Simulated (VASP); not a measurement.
# LaSi15C15 (a cell with a defect) in VASP: further runs, part 2 of 2

VASP 6.6.1.

## (3) Single point, PBE, collinear spin

Contents of INCAR:

```
SYSTEM = LaSi15C15
PREC = Accurate
ENCUT = 520
EDIFF = 1E-6
ISMEAR = -1
SIGMA = 0.01
LREAL = Auto
LASPH = .True.
NELM = 200
ALGO = Normal
ISIF = 2
LWAVE = .False.
LCHARG = .True.
ISPIN = 2
MAGMOM = 0 0.01 0 0 0 0 0 0 0.02 0 0 0 0.06 0 0.01 0.05 0 0 0 0 0 0.01 0 0 0.04 0.02 0 0 0.02 0.09 0.01
LORBIT = 11
NUPDOWN = 1.0
LMAXMIX = 6
GGA = PE
LELF = .True.
LVHAR = .True.
NBANDS = 90
GGA_COMPAT = .False.
```

Contents of KPOINTS:

```
Automatic mesh
0
Gamma
  1 1 1
  0 0 0
```

Contents of POSCAR:

```
LaSi15C15
1.0
    6.1879230300      0.0000000600      0.0000000000
   -3.0939615600      5.3588985100      0.0000000000
    0.0000000000      0.0000000000     10.1287833600
Si La C
15 1 15
Direct
    0.3200250992      0.1724380447      0.9383288853
   -0.0140397614     -0.0197074080      0.7073158488
   -0.0121443075      0.0012592141      0.1830737152
    0.3271753185      0.6706355744      0.9416559384
    0.1354556955      0.7771962809      0.4338138988
    0.0036917735      0.4917547878      0.6954236012
   -0.0038571630      0.4942547420      0.1859821593
    0.8214456902      0.1650969782      0.9411836211
    0.7159500737      0.3723326638      0.4383842405
    0.4934677280     -0.0026589475      0.6906388212
    0.4815550481      0.0089094748      0.1818258852
    0.8273852694      0.6638147641      0.9419806566
    0.6863333449      0.9123093019      0.4069287350
    0.5094963450      0.5027273729      0.7026067936
    0.4892885707      0.5036184144      0.1832065051
    0.2245664852      0.2698198116      0.4662338834
    0.3217816209      0.1656969206      0.7490200679
    0.1633432556      0.3278901414      0.2233226755
   -0.0133565121     -0.0044318808     -0.0021118035
    0.3380268775      0.6684670316      0.7539126595
    0.1526092204      0.8264715188      0.2484958865
    0.0194991887      0.4780086792      0.5162262647
   -0.0084273163      0.4984264948     -0.0007466840
    0.8242311130      0.1558993791      0.7524661876
    0.6623174074      0.3399396269      0.2523887528
    0.4792783746      0.0180337379      0.5020444035
    0.4850511485      0.0082981551     -0.0054126935
    0.8362947318      0.6539491172      0.7591786424
    0.6441181837      0.8454037622      0.2294079079
    0.8021733924      0.7203470909      0.4655000342
    0.4972336953      0.5056565197     -0.0017891586
```

Potentials or basis: VASP PAW PBE potentials, release 64 (Si, La, C).

On the command line:

```sh
$ cat potpaw_PBE.64/Si/POTCAR potpaw_PBE.64/La/POTCAR potpaw_PBE.64/C/POTCAR > POTCAR
$ mpirun -np 1 vasp_gam > vasp.out
```

OUTCAR:

```text
SYSTEM = LaSi15C15
   PREC = Accurate
   ENCUT = 520
   EDIFF = 1E-6
   ISMEAR = -1
   LREAL = Auto
   LASPH = .True.
   NELM = 200
   ISIF = 2
   ISPIN = 2
   LORBIT = 11
   NUPDOWN = 1.0
   GGA = PE

 ion  position               nearest neighbor table
   1  0.320  0.172  0.938-  27 1.85  19 1.89  31 1.89  17 1.92   2 2.95  14 2.98  11 3.02  15 3.05
                             3 3.05   4 3.06   8 3.06  12 3.09  12 3.10   8 3.13   4 3.13  10 3.13
   2  0.986  0.980  0.707-  28 1.83  17 1.85  24 1.87  12 2.92   1 2.95  16 2.95  14 2.95   8 3.02
                             6 3.08  10 3.09  10 3.11   6 3.11
   3  0.988  0.001  0.183-  18 1.80  19 1.88  29 1.90  21 1.94  13 2.81   8 3.02   7 3.03  11 3.03
                            12 3.04   1 3.05  15 3.08  15 3.11  16 3.27
   4  0.327  0.671  0.942-  31 1.88  27 1.89  23 1.89  20 1.90  15 3.02  11 3.04   6 3.04   7 3.05
                             8 3.06   1 3.06  14 3.06  12 3.07  10 3.09  12 3.12   1 3.13   8 3.13
   5  0.135  0.777  0.434-  22 1.82  21 1.90  30 1.94  26 2.01   9 2.55  16 2.83   7 2.93   6 3.06
                            13 3.09
   6  0.004  0.492  0.695-  22 1.82  28 1.88  20 1.89  24 1.89   9 3.03   4 3.04   8 3.05   5 3.06
                            10 3.08   2 3.08  14 3.09  14 3.10  10 3.11   2 3.11  12 3.12  16 3.32
   7  0.996  0.494  0.186-  18 1.83  21 1.89  23 1.89  25 1.91   5 2.93   9 2.97  15 3.02   3 3.03
                             8 3.04   4 3.05  12 3.07  11 3.10  11 3.10
   8  0.821  0.165  0.941-  23 1.88  27 1.88  19 1.88  24 1.91   2 3.02   3 3.02   7 3.04  11 3.04
                             6 3.05   4 3.06   1 3.06  12 3.07  10 3.09  12 3.12   1 3.13   4 3.13
   9  0.716  0.372  0.438-  22 1.83  25 1.91  30 1.96  26 2.04   5 2.55  13 2.78  16 2.79   7 2.97
[... 9 lines left out ...]
  14  0.509  0.503  0.703-  28 1.84  17 1.87  20 1.88  16 2.89   2 2.95  12 2.96   1 2.98   4 3.06
                            10 3.08   6 3.09   6 3.10  10 3.11
  15  0.489  0.504  0.183-  18 1.80  31 1.87  29 1.89  25 1.94   4 3.02   7 3.02  11 3.04  12 3.04
                             1 3.05   3 3.08   3 3.11  16 3.26
  16  0.225  0.270  0.466-  22 2.27  18 2.54  26 2.74   9 2.79   5 2.83  14 2.89   2 2.95  13 3.00
                            15 3.26   3 3.27   6 3.32
  17  0.322  0.166  0.749-   2 1.85  14 1.87  10 1.92   1 1.92
  18  0.163  0.328  0.223-  15 1.80   3 1.80   7 1.83  16 2.54
  19  0.987  0.996  0.998-  12 1.87   3 1.88   8 1.88   1 1.89
[... 419 lines left out ...]

  FORCE on cell =-STRESS in cart. coord.  units (eV):
  Direction    XX          YY          ZZ          XY          YZ          ZX
  --------------------------------------------------------------------------------------
  -------------------------------------------------------------------------------------
  Total       26.7021330     27.6765108     19.6086900     -1.9448422     -2.2718305      3.0951529
  in kB      127.3734221    132.0213592     93.5365708     -9.2772065    -10.8369930     14.7643716
  external PRESSURE =     117.6437840 kB  Pullay stress =       0.0000000 kB

 VOLUME and BASIS-vectors are now :
 -----------------------------------------------------------------------------
  energy-cutoff  :      520.00
  volume of cell :      335.88
      direct lattice vectors                 reciprocal lattice vectors
     6.187923030  0.000000060  0.000000000     0.161605112  0.093302757  0.000000000
    -3.093961560  5.358898510  0.000000000    -0.000000002  0.186605511  0.000000000
     0.000000000  0.000000000 10.128783360     0.000000000  0.000000000  0.098728541

 POSITION                                       TOTAL-FORCE (eV/Angst)
 -----------------------------------------------------------------------------------
      1.44677      0.92408      9.50413         0.000751     -0.004421      0.002764
      3.06806      5.25329      7.16425        -0.005568     -0.005313     -0.018789
      6.10888      0.00675      1.85431        -0.010249     -0.014432     -0.001216
     -0.05038      3.59387      9.53783         0.009362      0.009458     -0.001518
     -1.56643      4.16492      4.39401        -0.006031     -0.018422      0.015853
     -1.49863      2.63526      7.04379         0.005673     -0.001056     -0.030716
[... 23 lines left out ...]
      2.73506      3.86027      4.71495         0.006946     -0.012693      0.022733
      1.51236      2.70976     10.11066         0.013562      0.003943      0.000967
 -----------------------------------------------------------------------------------
    total drift:                                0.001655      0.029111     -0.016381

  FREE ENERGIE OF THE ION-ELECTRON SYSTEM (eV)
  ---------------------------------------------------
  free  energy   TOTEN  =      -205.9707355732 eV

  energy  without entropy=     -205.9707355732  energy(sigma->0) =     -205.97073557

 total charge

# of ion       s       p       d       f       tot
--------------------------------------------------
    1        0.673   0.980   0.000   0.000   1.654
    2        0.685   0.986   0.000   0.000   1.672
    3        0.663   0.987   0.000   0.000   1.651
    4        0.668   0.986   0.000   0.000   1.654
    5        0.689   0.961   0.000   0.000   1.650
    6        0.662   0.992   0.000   0.000   1.654
[... 23 lines left out ...]
   30        0.868   1.557   0.000   0.000   2.425
   31        0.790   1.808   0.000   0.000   2.597
--------------------------------------------------
tot         24.320  46.816   1.001   0.283  72.420

 magnetization (x)

# of ion       s       p       d       f       tot
--------------------------------------------------
    1       -0.000   0.001   0.000   0.000   0.001
    2        0.007   0.016   0.000   0.000   0.022
    3        0.001   0.002   0.000   0.000   0.003
    4        0.000   0.000   0.000   0.000   0.001
    5        0.002   0.001   0.000   0.000   0.003
    6       -0.001   0.000   0.000   0.000  -0.000
[... 23 lines left out ...]
   30        0.016   0.061   0.000   0.000   0.077
   31        0.003   0.003   0.000   0.000   0.006
--------------------------------------------------
tot          0.076   0.271   0.098   0.011   0.457
```

Wall time 3.2 min (1 thread of Intel Xeon 8481C, shared host); peak memory 0.58 GiB.

What came out:

```yaml
Free_energy: -205.9707 eV
Pressure: 11.8 GPa
Largest_force: 0.040 eV/Å
Net_moment: 1.00 μB per cell
Site_moments: Si +0.00, +0.02, -0.00, +0.03, +0.12, -0.01, +0.01 (each value once); La +0.12; C -0.00, +0.00, +0.01, +0.04, +0.02, +0.08 (each value once) μB
Valence_electrons_inside_the_program's_atomic_spheres: Si 1.65, 1.67, 1.66, 1.62, 1.63, 1.68, 1.70, 1.71 (each value once); La 8.97; C 2.56, 2.62, 2.60, 2.57, 2.55, 2.59, 2.54, 2.44, 2.63, 2.42 (each value once)
```

Forces on the atoms (eV/Å):
```
Si   0.001 -0.004  0.003
Si  -0.006 -0.005 -0.019
Si  -0.010 -0.014 -0.001
Si   0.009  0.009 -0.002
Si  -0.006 -0.018  0.016
Si   0.006 -0.001 -0.031
Si   0.008  0.006  0.011
Si  -0.003 -0.014  0.005
Si   0.021 -0.015  0.016
Si   0.000 -0.003 -0.009
Si   0.009 -0.020 -0.003
Si  -0.004  0.015  0.000
Si  -0.007  0.004  0.003
Si  -0.013  0.010 -0.007
Si  -0.006  0.019  0.009
La   0.001 -0.001  0.034
C    0.000 -0.007 -0.021
C    0.004  0.021  0.015
C   -0.005 -0.010 -0.005
C   -0.013  0.003 -0.021
C   -0.004  0.002  0.000
C    0.002  0.019  0.035
C   -0.002  0.010  0.001
C   -0.002  0.010 -0.014
C    0.002  0.006 -0.013
C   -0.014  0.019  0.010
C   -0.002 -0.001 -0.008
C    0.007 -0.013 -0.012
C    0.004 -0.017 -0.018
C    0.007 -0.013  0.023
C    0.014  0.004  0.001
```

Caveat: the k points lie up to 1.17 Å⁻¹ apart, too coarse for converged energies, forces and pressures; the total moment is fixed, so each spin has its own Fermi level and the state may be an excited one.

## (4) Single point, PBE, collinear spin

Contents of INCAR:

```
SYSTEM = LaSi15C15
PREC = Accurate ; ENCUT = 520
EDIFF = 1E-6 ; ISMEAR = -1
SIGMA = 0.01 ; LREAL = Auto
LASPH = .TRUE. ; NELM = 200
ALGO = Normal ; ISIF = 2
LWAVE = .FALSE. ; LCHARG = .FALSE.
ISPIN = 2 ; MAGMOM = 0 0 0 0 0 0 0 0 0 0 0 0.01 0.01 0 0 0.03 0.02 0.2 0.03 0.03 0.01 0.02 0.09 0.02 0.02 0.02 0.01 0.07 0.01 0.03 0.04
LORBIT = 11 ; NUPDOWN = 1.0
LMAXMIX = 6 ; GGA = PE
NBANDS = 90 ; NELECT = 129.0
GGA_COMPAT = .FALSE.
```

Contents of KPOINTS:

```
Automatic mesh
0
G
  1 1 1
  0 0 0
```

Contents of POSCAR:

```
LaSi15C15
1.0
    6.1879230300      0.0000000600      0.0000000000
   -3.0939615600      5.3588985100      0.0000000000
    0.0000000000      0.0000000000     10.1287833600
Si La C
15 1 15
Direct
    0.3339068496      0.1816324713      0.9337777958
   -0.0267709023     -0.0453503641      0.7011219164
    0.0066880030      0.0111730050      0.1739600836
    0.3403533196      0.6835699487      0.9426617848
    0.2291761006      0.7566170508      0.4234618164
    0.0184366293      0.4852508391      0.6985437193
   -0.0008188015      0.5103800706      0.1894608594
    0.8340005833      0.1704314699      0.9400071718
    0.7372157073      0.4014261423      0.4520364231
    0.5052616562      0.0066976394      0.6872893567
    0.5077661420      0.0315064690      0.1882619000
    0.8386405693      0.6655817316      0.9467548726
    0.6058811160      0.8230786523      0.4155953238
    0.5268769546      0.5234043830      0.7000158605
    0.5085876930      0.5269301078      0.1819049667
    0.1950089646      0.2225397600      0.4377221669
    0.3239342713      0.1706580147      0.7278839657
    0.1724134255      0.3443601304      0.2126786528
    0.0035597085      0.0019196109     -0.0089963421
    0.3495420359      0.6798536998      0.7547793973
    0.1715041376      0.8423583655      0.2556375142
    0.0371893164      0.4819884148      0.5161155900
    0.0065346057      0.5034124073      0.0041026645
    0.8333600654      0.1487361532      0.7515597609
    0.6690443660      0.3684910166      0.2620236711
    0.5089188193      0.0470408180      0.4991814733
    0.5011500474      0.0214937771     -0.0007306899
    0.8452605039      0.6348507894      0.7687594574
    0.6824562742      0.8659005112      0.2359915219
    0.7201922015      0.6869842655      0.5390415419
    0.5065141176      0.5150145994     -0.0042939017
```

On the command line:

```sh
$ cat potpaw_PBE.64/Si/POTCAR potpaw_PBE.64/La/POTCAR potpaw_PBE.64/C/POTCAR > POTCAR
$ mpirun -np 1 vasp_gam > vasp.out
```

It took 2.3 min on 1 thread of Intel Xeon 8481C, shared host; peak memory 0.57 GiB.

Results (log left out):

```yaml
Free_energy: -225.8686 eV
Largest_force: 0.038 eV/Å
Net_moment: 1.00 μB per cell
Site_moments: Si -0.00, +0.00, +0.01 (each value once); La +0.06; C +0.01, +0.18, +0.03, +0.02, +0.07 (each value once) μB
Valence_electrons_inside_the_program's_atomic_spheres: Si 1.60, 1.58, 1.67, 1.63, 1.73, 1.62, 1.71, 1.75, 1.64 (each value once); La 8.71; C 2.46, 2.56, 2.59, 2.51, 2.60, 2.49, 2.45, 2.54, 2.61, 2.57, 2.38, 2.58 (each value once)
```

Forces on the atoms (eV/Å):
```
Si  -0.006  0.001  0.017
Si  -0.012 -0.019  0.011
Si   0.005  0.021  0.015
Si   0.004 -0.001  0.004
Si   0.035  0.008  0.002
Si  -0.004 -0.006  0.007
Si  -0.001 -0.012 -0.002
Si   0.008 -0.003  0.010
Si  -0.008 -0.003  0.004
Si   0.003 -0.008  0.003
Si  -0.001  0.002  0.006
Si  -0.010  0.009  0.006
Si   0.007  0.010 -0.036
Si   0.007  0.005  0.011
Si  -0.010 -0.008  0.010
La   0.010 -0.007 -0.003
C    0.001  0.001 -0.018
C    0.003 -0.005 -0.002
C   -0.002 -0.020 -0.031
C   -0.004  0.002  0.011
C   -0.014 -0.001 -0.006
C   -0.006  0.021 -0.007
C   -0.017 -0.010  0.011
C   -0.004  0.013  0.003
C   -0.004  0.012 -0.008
C   -0.004  0.004  0.006
C    0.000 -0.005 -0.007
C    0.019 -0.012 -0.009
C    0.002 -0.008 -0.014
C   -0.008  0.003  0.019
C    0.010  0.013 -0.013
```

Caveat: the k points lie up to 1.17 Å⁻¹ apart, too coarse for converged energies, forces and pressures; the cell carries a net charge on a neutralising background, which shifts energy and pressure; the cell is charged against a uniform background, so pressure and absolute levels hang on convention; the total moment is fixed, so each spin has its own Fermi level and the state may be an excited one.
